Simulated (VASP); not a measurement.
Write the native input for VASP 6.6.1 that does the following.

```yaml
Task: single point
Functional: PBE
Potentials_or_basis: VASP PAW PBE potentials, release 64 (Ti_sv)
Cutoff: 500 eV
k_mesh: 6 × 6 × 4
Occupations: fermi-dirac, width 0.05 eV
Spin: no spin polarisation
Hubbard_terms: Ti d U = 2.0 eV
Dipole_correction: no
Further_INCAR_settings: ALGO = Normal; EDIFF = 1e-06; NBANDS = 19
```

The structure of Ti lies in POSCAR:

```
Ti
1.0
    5.0165045000      0.0000000000      0.0000000000
   -2.5082522500      4.3444203352      0.0000000000
    0.0000000000      0.0000000000      7.9583868000
Ti
2
Direct
    0.3333333333      0.6666666667      0.2500000000
    0.6666666667      0.3333333333      0.7500000000
```

The input as run:

INCAR

```
SYSTEM = Ti
  PREC = Accurate
  ENCUT = 500
  EDIFF = 1E-6
  ISMEAR = -1
  SIGMA = 0.05
  LREAL = .FALSE.
  LASPH = .TRUE.
  NELM = 200
  ALGO = Normal
  ISIF = 2
  LWAVE = .FALSE.
  LCHARG = .FALSE.
  LMAXMIX = 4
  LDAU = .TRUE.
  LDAUTYPE = 2
  LDAUL = 2
  LDAUU = 2
  LDAUJ = 0
  LDAUPRINT = 1
  GGA = PE
  NBANDS = 19
  GGA_COMPAT = .FALSE.
```

KPOINTS

```
Automatic mesh
0
G
  6 6 4
  0 0 0
```

Potentials or basis: VASP PAW PBE potentials, release 64 (Ti_sv).

The run is started by

```sh
$ cat potpaw_PBE.64/Ti_sv/POTCAR > POTCAR
$ mpirun -np 1 vasp_std > vasp.out
```

Results of the run:

```json
{"Pressure": "-4.9 GPa", "Band gap on the k mesh": "zero (bands 12 and 13 overlap by 0.08 eV)"}
```

Caveat: the cell stands under tension; U without spin polarisation on a metal has little footing; the U is typed as a test and isn't derived for this compound.

Run time: 3 min on 1 thread of Intel Xeon 8481C (shared host), peak memory 0.3 GiB.
